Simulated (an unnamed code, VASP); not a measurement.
## In in VASP and in the unnamed code

```xyz
1
Lattice="-1.6020 1.6282 2.4756 1.6282 -1.6020 2.4756 1.5261 1.5261 -2.4583" Properties=species:S:1:pos:R:3 pbc="T T T"
In    0.0000    0.0000    0.0000
```

Alike in both runs: task single point; functional LDA; k mesh 12 × 12 × 14; occupations fermi-dirac, width 0.3 eV; no spin polarisation.

```csv
,VASP,unnamed code
version,VASP 6.6.1,unnamed code
potentials or method,"VASP PAW LDA potentials, release 64 (In_d), cutoff 520 eV","plane waves (420 eV) with PAW, scalar-relativistic"
valence electrons in the cell,13,13
```

The unnamed code gave:

* pressure (GPa): 0.3
* traceless stress, the component that is largest in VASP (GPa): -0.10

Estimate VASP's values.

pressure (GPa): 0.4; traceless stress, the component that is largest in VASP (GPa): -0.11.

LDA's correlation is that of Perdew and Zunger in VASP and of Perdew and Wang (1992) in the unnamed code.

Run times:

|  | VASP | unnamed code |
| --- | --- | --- |
| wall time | not given | 4.6 s |
| run on | 1 core | 2 threads |
| processor | Intel Xeon 6975P-C (Granite Rapids) | Arm Neoverse V1 |
| launch command | `mpirun -np 1 vasp_std > vasp.out` | `dft run input.yaml --threads 2 --pin off --max-ram 5120MiB --backend cpu --events-out ev --progress --plain --runs-dir out` |

Each run was timed once on a host shared with other jobs, which can slow it. A run may also have computed things that aren't shown. The unnamed code was a development build.
